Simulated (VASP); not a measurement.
Runs of VASP 6.6.1 on BaH4. The structure is that of space group R-3m (No. 166), or close to it. The cells are those of the table. 

```csv
task,level,cell,smearing,gap on the mesh (eV),pressure (GPa),largest force (eV/Å)
single point,PBEsol,"a = 4.416 Å, angles 62.5°, 5 atoms",gaussian 0.02 eV,2.29,(a),0.46
single point,PBE,"a = 4.415 Å, angles 62.5°, 5 atoms",gaussian 0.01 eV,2.49,0.3,0.02
single point,PBE,"a = 4.416 Å, angles 62.5°, 5 atoms",gaussian 0.02 eV,2.49,0.3,0.02
relaxation of cell and atoms,PBE,"relaxed from a = 4.416 Å, angles 62.5°, 5 atoms",gaussian 0.01 eV,2.50,0.0,-
```

Alike in all rows: potentials or basis VASP PAW PBE potentials, release 64 (Ba_sv, H); no spin polarisation; k mesh 6 × 6 × 6; cutoff (eV) 500.

**Question.** Estimate the missing entries.

**Answer.** (a) -1.2.

Caveats: spin-orbit coupling is left out, which moves the levels of the heavy elements; the PAW data sets were made with another functional, which shifts forces and pressure a little (at least some runs).

A k mesh can miss the band edges, and the runs leave out spin-orbit coupling on Ba.

Wall times with 5 atoms in the input: PBE single point (2 runs), 18 to 22 s each; PBEsol single point, 21 s; PBE cell relaxation, 2.6 min. They ran on one MPI rank of Intel Xeon (Emerald Rapids). Launch command: `mpirun -np 1 vasp_std > vasp.out`. The times give a sense of scale, and aren't a controlled comparison. The hosts were shared, so the times are rough.
